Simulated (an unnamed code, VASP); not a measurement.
Be16CO in VASP and in the unnamed code

File INCAR:

```
PREC = Accurate
ENCUT = 1000
EDIFF = 1E-6
ISMEAR = 0
SIGMA = 0.1
LREAL = Auto
LASPH = True
NELM = 120
ALGO = Normal
ISIF = 2
LWAVE = False
LCHARG = False
LDIPOL = True
IDIPOL = 3
DIPOL = 0.5 0.5 0.315
GGA = PE
NBANDS = 36
GGA_COMPAT = False
NELMDL = -8
```

The input KPOINTS:

```
Automatic mesh
0
Gamma
  6 6 1
```

POSCAR

```
Be16CO
1.0
    4.5254381410      0.0000000000      0.0000000000
   -2.2627190705      3.9191443934      0.0000000000
    0.0000000000      0.0000000000     23.4761687145
Be C O
16 1 1
Direct
    0.3333333333      0.1666666667      0.1703855535
    0.3333333333      0.6666666667      0.1703855535
    0.8333333333      0.1666666667      0.1703855535
    0.8333333333      0.6666666667      0.1703855535
    0.1666666667      0.3333333333      0.2463521558
    0.1666666667      0.8333333333      0.2463521558
    0.6666666667      0.3333333333      0.2463521558
    0.6666666667      0.8333333333      0.2463521558
    0.3333333333      0.1666666667      0.3241941575
    0.3333333333      0.6666666667      0.3241941575
    0.8333333333      0.1666666667      0.3241941575
    0.8333333333      0.6666666667      0.3241941575
    0.1666666667      0.3333333333      0.4036505628
    0.1666666667      0.8333333333      0.4036505628
    0.6666666667      0.3333333333      0.4036505628
    0.6666666667      0.8333333333      0.4036505628
    0.1666666667      0.3333333333      0.5301618363
    0.2713124495      0.2286875505      0.5651012626
```

Input for the unnamed code:

```yaml
crystal:
  lattice:
    - [4.525438141, 0.0, 0.0]
    - [-2.2627190705, 3.9191443934, 0.0]
    - [0.0, 0.0, 23.4761687145]
  atoms:
    - { symbol: Be, position: [0.3333333333, 0.1666666667, 0.1703855535] }
    - { symbol: Be, position: [0.3333333333, 0.6666666667, 0.1703855535] }
    - { symbol: Be, position: [0.8333333333, 0.1666666667, 0.1703855535] }
    - { symbol: Be, position: [0.8333333333, 0.6666666667, 0.1703855535] }
    - { symbol: Be, position: [0.1666666667, 0.3333333333, 0.2463521558] }
    - { symbol: Be, position: [0.1666666667, 0.8333333333, 0.2463521558] }
    - { symbol: Be, position: [0.6666666667, 0.3333333333, 0.2463521558] }
    - { symbol: Be, position: [0.6666666667, 0.8333333333, 0.2463521558] }
    - { symbol: Be, position: [0.3333333333, 0.1666666667, 0.3241941575] }
    - { symbol: Be, position: [0.3333333333, 0.6666666667, 0.3241941575] }
    - { symbol: Be, position: [0.8333333333, 0.1666666667, 0.3241941575] }
    - { symbol: Be, position: [0.8333333333, 0.6666666667, 0.3241941575] }
    - { symbol: Be, position: [0.1666666667, 0.3333333333, 0.4036505628] }
    - { symbol: Be, position: [0.1666666667, 0.8333333333, 0.4036505628] }
    - { symbol: Be, position: [0.6666666667, 0.3333333333, 0.4036505628] }
    - { symbol: Be, position: [0.6666666667, 0.8333333333, 0.4036505628] }
    - { symbol: C, position: [0.1666666667, 0.3333333333, 0.5301618363] }
    - { symbol: O, position: [0.2713124495, 0.2286875505, 0.5651012626] }
basis:
  ecutwfc: 420
kpoints:
  mp_grid: { grid: [6, 6, 1] }
hamiltonian:
  xc: pbe
scf:
  occupations: { method: gaussian, width: 0.1 }
output:
  forces: true
  eigenvalues: true
efield:
  axis: 3
  dipole_correction: true
  ramp_width: 0.04
```

Alike in both runs: task single point; functional PBE; k mesh 6 × 6 × 1; occupations gaussian, width 0.1 eV; no spin polarisation.

```csv
,VASP,unnamed code
version,VASP 6.6.1,unnamed code
potentials or method,"VASP PAW PBE potentials, release 64 (Be, C_h, O_h)","scalar-relativistic, plane waves, PAW"
plane-wave cutoff (eV),1000,420
valence electrons in the cell,42,42
```

```tsv
	VASP	unnamed code	unnamed code less VASP
gap on the k mesh at the Fermi level (eV)	none	none	-
rms of the force components (eV/Å)	0.465	0.468	+0.0029
```

Atom by atom the forces differ by 0.007 eV/Å (rms over components). A gap of «none» marks a metal or a gap that the smearing closes. The functional is the same, so the differences come from potentials, cutoffs and numerics.

Time and hardware:

|  | VASP | unnamed code |
| --- | --- | --- |
| wall time | not given | 4.4 s |
| run on | 1 core | 4 threads |
| processor | Intel Xeon Platinum 8375C (Ice Lake) | AMD EPYC 7R13 (Zen 3) |
| launch command | `mpirun -np 1 vasp_std > vasp.out` | `dft run input.yaml --threads 4 --pin off --max-ram 12288MiB --backend cpu --events-out ev --progress --plain --runs-dir out` |

Each run was timed once on a shared host, so it is rough. A time includes anything else that the run computed. The unnamed code was a development build.
